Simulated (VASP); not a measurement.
# AlFe (Pm-3m) in VASP: further runs

Aim: see how the results for AlFe move with the level of theory and the settings. Levels: B3LYP, PBEsol. Tasks: relaxation of cell and atoms, single point.

All numbers are computed with VASP 6.6.1; they aren't measurements. Logs are shortened: lines on timing, memory, paths and dates and some standing lists are left out, and cuts for length are marked.

## 1. The cell of the first run

Symmetry: Pm-3m, No. 221, cubic system. Conventional cell: a = 2.910 Å, b = 2.910 Å, c = 2.910 Å, α = 90.00°, β = 90.00°, γ = 90.00°. Within 3.3 Å of Fe (site symmetry m-3m) lie 8 Al at 2.52 Å and 6 Fe at 2.91 Å. Within 3.3 Å of Al (site symmetry m-3m) lie 8 Fe at 2.52 Å and 6 Al at 2.91 Å.

## 2. Relaxation of cell and atoms, B3LYP, collinear spin, ferromagnetic start

Input file POSCAR:

```
AlFe
1.0
    2.9100000000      0.0000000000      0.0000000000
    0.0000000000      2.9100000000      0.0000000000
    0.0000000000      0.0000000000      2.9100000000
Fe Al
1 1
Direct
    0.5000000000      0.5000000000      0.5000000000
    0.0000000000      0.0000000000      0.0000000000
```

Input file INCAR.step1:

```
PREC = Accurate
ENCUT = 600
EDIFF = 1E-5
ISMEAR = -1
SIGMA = 0.05
LREAL = False
LASPH = True
NELM = 150
ALGO = Normal
LWAVE = True
LCHARG = False
ISPIN = 2
MAGMOM = 3 0
LORBIT = 11
LMAXMIX = 4
GGA = PE
NBANDS = 16
```

Input file INCAR.step2:

```
PREC = Accurate
ENCUT = 600
EDIFF = 1E-6
ISMEAR = -1
SIGMA = 0.05
LREAL = False
LASPH = True
NELM = 150
ALGO = Normal
ISIF = 3
LWAVE = False
LCHARG = False
ISPIN = 2
MAGMOM = 3 0
LORBIT = 11
LMAXMIX = 4
GGA = B3
LHFCALC = True
AEXX = 0.2
AGGAX = 0.72
AGGAC = 0.81
ALDAC = 0.19
PRECFOCK = Normal
IBRION = 2
NSW = 60
EDIFFG = -0.01
ISTART = 1
```

Input file KPOINTS:

```
regular mesh
0
Gamma
  5 5 5
```

Potentials or basis: VASP PAW PBE potentials, release 64 (Fe, Al).

Run with:

```sh
$ cat potpaw_PBE.64/Fe/POTCAR potpaw_PBE.64/Al/POTCAR > POTCAR
$ cp INCAR.step1 INCAR
$ mpirun -np 1 vasp_std > vasp.out
$ cp INCAR.step2 INCAR
$ mpirun -np 1 vasp_std > vasp.out
```

OUTCAR:

```text
PREC = Accurate
   ENCUT = 600
   EDIFF = 1E-6
   ISMEAR = -1
   LREAL = False
   LASPH = True
   NELM = 150
   ISIF = 3
   ISPIN = 2
   LORBIT = 11
   GGA = B3
   LHFCALC = True
   AEXX = 0.2
   PRECFOCK = Normal
   IBRION = 2
   NSW = 60
   EDIFFG = -0.01
   ISTART = 1

 ion  position               nearest neighbor table
   1  0.500  0.500  0.500-   2 2.52   2 2.52   2 2.52   2 2.52   2 2.52   2 2.52   2 2.52   2 2.52

   2  0.000  0.000  0.000-   1 2.52   1 2.52   1 2.52   1 2.52   1 2.52   1 2.52   1 2.52   1 2.52

  LATTYP: Found a simple cubic cell.
 ALAT       =     2.9100000000

  Lattice vectors:

 A1 = (   2.9100000000,   0.0000000000,   0.0000000000)
 A2 = (   0.0000000000,   2.9100000000,   0.0000000000)
 A3 = (   0.0000000000,   0.0000000000,   2.9100000000)

Analysis of symmetry for initial positions (statically):
=====================================================================
 Subroutine PRICEL returns:
 Original cell was already a primitive cell.

 Routine SETGRP: Setting up the symmetry group for a
 simple cubic supercell.

 Subroutine GETGRP returns: Found 48 space group operations
 (whereof 48 operations were pure point group operations)
 out of a pool of 48 trial point group operations.

The static configuration has the point symmetry O_h .

Analysis of symmetry for dynamics (positions and initial velocities):
=====================================================================
 Subroutine PRICEL returns:
 Original cell was already a primitive cell.

 Routine SETGRP: Setting up the symmetry group for a
 simple cubic supercell.

 Subroutine GETGRP returns: Found 48 space group operations
 (whereof 48 operations were pure point group operations)
 out of a pool of 48 trial point group operations.

The dynamic configuration has the point symmetry O_h .

Analysis of structural, dynamic, and magnetic symmetry:
=====================================================================
 Subroutine PRICEL returns:
 Original cell was already a primitive cell.

 Routine SETGRP: Setting up the symmetry group for a
 simple cubic supercell.

 Subroutine GETGRP returns: Found 48 space group operations
 (whereof 48 operations were pure point group operations)
 out of a pool of 48 trial point group operations.

The overall configuration has the point symmetry O_h .

 Subroutine INISYM returns: Found 48 space group operations
 (whereof 48 operations are pure point group operations),
 and found     1 'primitive' translations

----------------------------------------------------------------------------------------

                                     Primitive cell

  volume of cell :      24.6422

  direct lattice vectors                    reciprocal lattice vectors
     2.910000000  0.000000000  0.000000000     0.343642612  0.000000000  0.000000000
     0.000000000  2.910000000  0.000000000     0.000000000  0.343642612  0.000000000
     0.000000000  0.000000000  2.910000000     0.000000000  0.000000000  0.343642612

  length of vectors
     2.910000000  2.910000000  2.910000000     0.343642612  0.343642612  0.343642612

  position of ions in fractional coordinates (direct lattice)
     0.500000000  0.500000000  0.500000000
     0.000000000  0.000000000  0.000000000

  ion indices of the primitive-cell ions
   primitive index   ion index
                 1           1
                 2           2

----------------------------------------------------------------------------------------

 KPOINTS: regular mesh

Automatic generation of k-mesh.
 Grid dimensions read from file:
 generate k-points for:    5    5    5

 Generating k-lattice:

  Cartesian coordinates                     Fractional coordinates (reciprocal lattice)
     0.068728522  0.000000000  0.000000000     0.200000000  0.000000000  0.000000000
     0.000000000  0.068728522  0.000000000     0.000000000  0.200000000  0.000000000
     0.000000000  0.000000000  0.068728522     0.000000000  0.000000000  0.200000000

  Length of vectors
     0.068728522  0.068728522  0.068728522

  Shift w.r.t. Gamma in fractional coordinates (k-lattice)
     0.000000000  0.000000000  0.000000000

 Subroutine IBZKPT returns following result:
 ===========================================

 Found     10 irreducible k-points:

 Following reciprocal coordinates:
            Coordinates               Weight
  0.000000  0.000000  0.000000      1.000000
  0.200000  0.000000  0.000000      6.000000
  0.400000  0.000000  0.000000      6.000000
  0.200000  0.200000  0.000000     12.000000
  0.400000  0.200000  0.000000     24.000000
  0.400000  0.400000  0.000000     12.000000
  0.200000  0.200000  0.200000      8.000000
  0.400000  0.200000  0.200000     24.000000
  0.400000  0.400000  0.200000     24.000000
  0.400000  0.400000  0.400000      8.000000
   k-points           NKPTS =     10   k-points in BZ     NKDIM =    125   number of bands    NBANDS=     11
   number of dos      NEDOS =    301   number of ions     NIONS =      2
   total plane-waves  NPLWV =  13824
   dimension x,y,z NGX =    24 NGY =   24 NGZ =   24
   dimension x,y,z NGXF=    48 NGYF=   48 NGZF=   48
   ions per type =               1   1
   NGX,Y,Z   is equivalent  to a cutoff of  13.71, 13.71, 13.71 a.u.
   NGXF,Y,Z  is equivalent  to a cutoff of  27.42, 27.42, 27.42 a.u.
 SYSTEM =  unknown system
   PREC   = accura    normal or accurate (medium, high low for compatibility)
   ISTART =      1    job   : 0-new  1-cont  2-samecut
   ICHARG =      0    charge: 1-file 2-atom 10-const
   ISPIN  =      2    spin polarized calculation?
   LNONCOLLINEAR =      F non collinear calculations
   LSORBIT =      F    spin-orbit coupling
   LASPH  =      T    aspherical Exc in radial PAW
   ENCUT  =  600.0 eV  44.10 Ry    6.64 a.u.   5.81  5.81  5.81*2*pi/ulx,y,z
   NELM   =    150;   NELMIN=  2; NELMDL=  0     # of ELM steps
   EDIFF  = 0.1E-05   stopping-criterion for ELM
   LREAL  =      F    real-space projection
   EDIFFG = -.1E-01   stopping-criterion for IOM
   NSW    =     60    number of steps for IOM
   IBRION =      2    ionic relax: 0-MD 1-quasi-New 2-CG
   NFREE  =      1    steps in history (QN), initial steepest desc. (CG)
   ISIF   =      3    stress and relaxation
   ISYM   =      3    0-nonsym 1-usesym 2-fastsym
   POTIM  = 0.5000    time-step for ionic-motion
   TEBEG  =    0.0;   TEEND  =   0.0 temperature during run
   PSTRESS=    0.0 pullay stress
   NELECT =      11.0000    total number of electrons
   NUPDOWN=      -1.0000    fix difference up-down
   EMIN   =  10.00;   EMAX   =-10.00  energy-range for DOS
   EFERMI =   0.00;   METHOD = LEGACY
   ISMEAR =    -1;   SIGMA  =   0.05  broadening in eV -4-tet -1-fermi 0-gaus
   EFERMI_NEDOS =   21; number of points for ismear=-14 and -15
   IALGO  =     38    algorithm
   IMIX   =      1    mixing-type and parameters
     AMIX     =   0.40;   BMIX     =  1.00
     AMIX_MAG =   1.60;   BMIX_MAG =  1.00
  volume/ion in A,a.u.               =      12.32        83.15
  Fermi-wavevector in a.u.,A,eV,Ry     =   1.251160  2.364349 21.298567  1.565401
  Thomas-Fermi vector in A             =   2.385120
   LORBIT       =     11    0 simple, 1 ext, 2 COOP (PROOUT), +10 PAW based schemes
   GGA     = B3    functional components
   LHFCALC =     T    Hartree Fock is set to
   PRECFOCK=normal    Normal, Fast or Accurate (Low or Medium for compatibility)
   ENCUT4O =  -1.0   cutoff for four orbital integrals eV
   NKREDX  =     1    reduce k-point grid by
   NKREDY  =     1    reduce k-point grid by
   NKREDZ  =     1    reduce k-point grid by
   AEXX    =    0.2000 exact exchange contribution
   HFSCREEN=    0.0000 screening length (either q_TF or 0.3 A-1)
   HFSCREENC=   0.0000 screening length for correlation (either q_TF or 0.3 A-1)
   ENCUTFOCK=  -1.0 apply spherical cutoff to Coloumb kernel
   IVDW    =     0    specifies the selected vdW correction
   LEPSILON=     F    determine dielectric tensor
   LRPA    =     F    only Hartree local field effects (RPA)
 conjugate gradient relaxation of ions
 spin polarized calculation
  energy-cutoff  :      600.00
  volume of cell :       24.64
 maximum number of plane-waves:       834
 NGX is ok and might be reduce to    24

--------------------------------------- Ionic step        1  -------------------------------------------

 number of electron      10.9999994 magnetization       0.8719724

 Free energy of the ion-electron system (eV)
  ---------------------------------------------------
  ext. energy  EPLUGINS =         0.00000000
  ---------------------------------------------------
  free energy    TOTEN  =       -13.83107202 eV

  energy without entropy =      -13.82764985  energy(sigma->0) =      -13.82936094

------------------------ aborting loop because EDIFF is reached ----------------------------------------

  FORCE on cell =-STRESS in cart. coord.  units (eV):
  Direction    XX          YY          ZZ          XY          YZ          ZX
  --------------------------------------------------------------------------------------
  -------------------------------------------------------------------------------------
  Total       -1.1673201     -1.1673201     -1.1673201     -0.0000000      0.0000000     -0.0000000
  in kB      -75.8964689    -75.8964689    -75.8964689     -0.0000000      0.0000000     -0.0000000
  external PRESSURE =     -75.8964689 kB  Pullay stress =       0.0000000 kB
[... 165 lines left out ...]
  energy  without entropy=      -13.8546544245  energy(sigma->0) =      -13.85635734

--------------------------------------- Ionic step        6  -------------------------------------------

 number of electron      10.9999997 magnetization       0.8720005

 Free energy of the ion-electron system (eV)
  ---------------------------------------------------
  ext. energy  EPLUGINS =         0.00000000
  ---------------------------------------------------
  free energy    TOTEN  =       -13.85808087 eV

  energy without entropy =      -13.85467539  energy(sigma->0) =      -13.85637813

 E-fermi :   8.3426     XC(G=0):  -9.7249

 val. band max:        7.9116965561   @ k =   0.4000   0.2000   0.2000
 cond. band min:       8.3427587330   @ k =   0.2000   0.2000   0.0000
 fundamental gap:      0.4310621768
 Fermi energy:         8.3425771784

 spin component 1

 k-point     1 :       0.0000    0.0000    0.0000
  band No.  band energies     occupation
      1      -3.5122      1.00000
      2       4.6506      1.00000
      3       4.6506      1.00000
      4       6.3962      1.00000
      5       6.3962      1.00000
      6       6.3962      1.00000
      7      15.6647      0.00000
      8      15.6647      0.00000
      9      15.6647      0.00000
     10      18.9855      0.00000
     11      18.9855      0.00000
[... 113 lines left out ...]
 k-point    10 :       0.4000    0.4000    0.4000
  band No.  band energies     occupation
      1       2.7707      1.00000
      2       3.4898      1.00000
      3       3.4898      1.00000
      4       7.4711      1.00000
      5       7.4711      1.00000
      6       8.9454      0.00001
      7      12.1097      0.00000
      8      12.1097      0.00000
      9      13.7980      0.00000
     10      16.1995      0.00000
     11      16.1995      0.00000
 Fermi energy:         8.3425771784

 spin component 2

 k-point     1 :       0.0000    0.0000    0.0000
  band No.  band energies     occupation
      1      -3.6386      1.00000
      2       5.8085      1.00000
      3       5.8086      1.00000
      4       8.9028      0.00001
      5       8.9028      0.00001
      6       8.9028      0.00001
      7      15.5268      0.00000
      8      15.5268      0.00000
      9      15.5268      0.00000
     10      19.2705      0.00000
     11      19.2705      0.00000
[... 153 lines left out ...]
  FREE ENERGIE OF THE ION-ELECTRON SYSTEM (eV)
  ---------------------------------------------------
  free  energy   TOTEN  =       -13.8580808732 eV

  energy  without entropy=      -13.8546753948  energy(sigma->0) =      -13.85637813

 reached required accuracy - stopping structural energy minimisation

 total charge

# of ion       s       p       d       tot
------------------------------------------
    1        0.431   0.502   6.612   7.545
    2        0.444   0.448   0.000   0.892
--------------------------------------------------
tot          0.875   0.951   6.612   8.437

 magnetization (x)

# of ion       s       p       d       tot
------------------------------------------
    1       -0.011   0.009   1.006   1.004
    2       -0.017  -0.042   0.000  -0.059
--------------------------------------------------
tot         -0.028  -0.033   1.006   0.945
```

It took 1.5 h on 1 thread of Intel Xeon 8259CL, shared host; peak memory 0.17 GiB.

Results:

```yaml
Free_energy: -13.8581 eV
Relaxed_volume: 11.77 Å³/atom
Relaxed_cell: a = 2.866 Å, b = 2.866 Å, c = 2.866 Å, α = 90.00°, β = 90.00°, γ = 90.00°
Space_group_after_relaxing_to_0.1_Å: Pm-3m (No. 221)
Energy_gained_by_relaxing: 13.5 meV/atom
Ionic_steps: 6
Pressure_after_relaxing: 0.1 GPa
Net_moment: 0.87 μB per cell
Site_moments: Fe +1.00; Al -0.06 μB
Valence_electrons_inside_the_program's_atomic_spheres: Fe 7.54; Al 0.89
```

The path:
```tsv
step	energy change (eV)	largest force (eV/Å)	pressure (GPa)	volume (Å³)
1	0.0000	0.0000	-7.59	24.64
2	-0.0052	0.0000	7.88	22.62
3	-0.0270	0.0000	-0.16	23.55
4	-0.0270	0.0000	0.19	23.53
5	-0.0270	0.0000	-0.42	23.57
6	-0.0270	0.0000	0.05	23.54
```

Final structure:
```
Fe Al
1.0
     2.86612    0.00000    0.00000
     0.00000    2.86612    0.00000
     0.00000    0.00000    2.86612
Fe Al
1 1
Direct
  0.50000 0.50000 0.50000
  0.00000 0.00000 0.00000
```

Caveat: the k points lie up to 0.44 Å⁻¹ apart in the final cell; the PAW data sets were made with another functional, which shifts forces and pressure a little.

## 3. Single point, PBEsol, collinear spin, ferromagnetic start

This run uses another cell than the first one, of 10.17 Å³/atom.

Input file INCAR:

```
PREC = Accurate
ENCUT = 520
EDIFF = 1E-6
ISMEAR = -1
SIGMA = 0.05
LREAL = False
LASPH = True
NELM = 150
ALGO = Normal
ISIF = 2
LWAVE = False
LCHARG = True
ISPIN = 2
MAGMOM = 3 0
LORBIT = 11
LMAXMIX = 4
GGA = PS
LELF = True
LVHAR = True
NBANDS = 16
```

Input file KPOINTS:

```
regular mesh
0
Gamma
  9 9 9
```

Input file POSCAR:

```
AlFe
1.0
    2.7294060165      0.0000000000      0.0000000000
    0.0000000000      2.7294060165      0.0000000000
    0.0000000000      0.0000000000      2.7294060165
Fe Al
1 1
Direct
    0.5000000000      0.5000000000      0.5000000000
    0.0000000000      0.0000000000      0.0000000000
```

Potentials or basis: VASP PAW PBE potentials, release 64 (Fe, Al).

Run with:

```sh
$ cat potpaw_PBE.64/Fe/POTCAR potpaw_PBE.64/Al/POTCAR > POTCAR
$ mpirun -np 1 vasp_std > vasp.out
```

It took 9.1 s on 1 thread of Intel Xeon 6975P-C (Granite Rapids), shared host; peak memory 0.14 GiB.

The run converged. Its results:

| Property | Result |
| --- | --- |
| Free energy | -13.5124 eV |
| Pressure | 30.5 GPa |
| Net moment | 0.38 μB per cell |
| Site moments | Fe +0.40; Al -0.01 μB |
| Valence electrons inside the program's atomic spheres | Fe 7.80; Al 0.94 |

Levels at points of the mesh, in eV from the Fermi level:
Spin up:
```tsv
k point	band 4	band 5	band 6	band 7	band 8	band 9
(0.00, 0.00, 0.00)	-0.03	-0.03	-0.03	7.48	7.48	7.48
```
Spin down:
```csv
k point,band 3,band 4,band 5,band 6,band 7,band 8
"(0.00, 0.00, 0.00)",-2.74,0.44,0.44,0.44,7.51,7.51
```

Caveat: the cell stands under pressure; the PAW data sets were made with another functional, which shifts forces and pressure a little.

[end of part 1 of 2]
